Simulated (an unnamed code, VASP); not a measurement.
## One calculation of AlAs, two programs

File INCAR:

```
SYSTEM = AlAs
PREC = Accurate
ENCUT = 400
EDIFF = 1E-6
ISMEAR = 0
SIGMA = 0.05
LREAL = .False.
LASPH = .True.
NELM = 120
ALGO = Normal
ISIF = 2
LWAVE = .False.
LCHARG = .False.
LDIPOL = .True.
IDIPOL = 3
DIPOL = 0.5 0.5 0.372
GGA = PE
IVDW = 12
NBANDS = 16
GGA_COMPAT = .False.
NELMDL = -8
```

File KPOINTS:

```
regular mesh
0
Gamma
  9 9 1
  0 0 0
```

The input POSCAR:

```
AlAs
1.0
    4.0381638309      0.0000000000      0.0000000000
   -2.0190819154      3.4971524622      0.0000000000
    0.0000000000      0.0000000000     18.4172773539
Al As
2 2
Direct
    0.3333333333      0.6666666667      0.2692384212
    0.6666666667      0.3333333333      0.4999260845
    0.6666666667      0.3333333333      0.2443357894
    1.0000000000      0.0000000000      0.4750234526
```

Input for the unnamed code:

```yaml
crystal:
  lattice:
    - [4.0381638309, 0.0, 0.0]
    - [-2.0190819154, 3.4971524622, 0.0]
    - [0.0, 0.0, 18.4172773539]
  atoms:
    - { symbol: Al, position: [0.3333333333, 0.6666666667, 0.2692384212] }
    - { symbol: As, position: [0.6666666667, 0.3333333333, 0.2443357894] }
    - { symbol: Al, position: [0.6666666667, 0.3333333333, 0.4999260845] }
    - { symbol: As, position: [1.0, 0.0, 0.4750234526] }
basis:
  ecutwfc: 420
kpoints:
  mp_grid: { grid: [9, 9, 1] }
hamiltonian:
  xc: pbe
  pseudopotentials: { kind: paw, paw: { folder: soft_1 } }
  dispersion: d3bj
scf:
  occupations: { method: gaussian, width: 0.05 }
output:
  forces: true
  eigenvalues: true
efield:
  axis: 3
  dipole_correction: true
  ramp_width: 0.04
```

Alike in both runs: task single point; functional PBE; dispersion D3(BJ); k mesh 9 × 9 × 1; occupations gaussian, width 0.05 eV; no spin polarisation.

|  | VASP | unnamed code |
| --- | --- | --- |
| version | VASP 6.6.1 | unnamed code |
| potentials or method | VASP PAW PBE potentials, release 64 (Al, As), cutoff 400 eV | scalar-relativistic, plane waves, PAW |
| valence electrons in the cell | 16 | 36 |

```csv
,VASP,unnamed code,unnamed code less VASP
gap on the k mesh at the Fermi level (eV),1.21,1.21,+0.001
least direct gap on the mesh (eV),1.59,1.60,+0.008
rms of the force components (eV/Å),0.048,0.047,-0.0011
```

VASP's potentials hold 16 valence electrons a cell and the unnamed code's 36, so a difference there can come from the potentials and not from the codes.

Run times:

|  | unnamed code | VASP |
| --- | --- | --- |
| wall time | 9 s | not given |
| run on | 1 thread | 1 core |
| processor | Arm Neoverse V2 | Intel Xeon 6975P-C (Granite Rapids) |
| launch command | `dft run input.yaml --threads 1 --pin off --max-ram 3072MiB --backend cpu --events-out ev --progress --plain --runs-dir out` | `mpirun -np 1 vasp_std > vasp.out` |

Each run was timed once on a host shared with other jobs, which can slow it. A run may also have computed things that aren't shown. The unnamed code was a development build. These times show the scale of the cost.
